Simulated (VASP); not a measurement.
Here is a VASP 6.6.1 calculation.

Contents of INCAR:

```
SYSTEM = SbAs
  PREC = Accurate
  ENCUT = 400
  EDIFF = 1E-6
  ISMEAR = 0
  SIGMA = 0.02
  LREAL = .FALSE.
  LASPH = .TRUE.
  NELM = 120
  ALGO = Normal
  ISIF = 2
  LWAVE = .FALSE.
  LCHARG = .FALSE.
  LDIPOL = .TRUE.
  IDIPOL = 3
  DIPOL = 0.5 0.5 0.500
  GGA = PE
  IVDW = 12
  NBANDS = 12
  GGA_COMPAT = .FALSE.
  NELMDL = -8
```

The input KPOINTS:

```
regular mesh
0
G
  9 9 1
  0 0 0
```

Contents of POSCAR:

```
SbAs
1.0
    4.0150000000      0.0000000000      0.0000000000
   -2.0075000000      3.4770919962      0.0000000000
    0.0000000000      0.0000000000     28.0000000000
As Sb
1 1
Direct
    0.3333333333      0.6666666667      0.5232500000
    0.6666666667      0.3333333333      0.4767500000
```

Potentials or basis: VASP PAW PBE potentials, release 64 (As, Sb).

Launch:

```console
$ cat potpaw_PBE.64/As/POTCAR potpaw_PBE.64/Sb/POTCAR > POTCAR
$ mpirun -np 1 vasp_std > vasp.out
```

(1) Predict the dispersion energy per atom.

(2) Estimate the largest force.

## Answers

(1) -0.205 eV.

(2) 1.643 eV/Å.

The PBE+D3(BJ) single point behind this (2 atoms in its input) needed 73 s of wall time on one MPI rank of Intel Xeon (Emerald Rapids). The host was shared with other jobs.
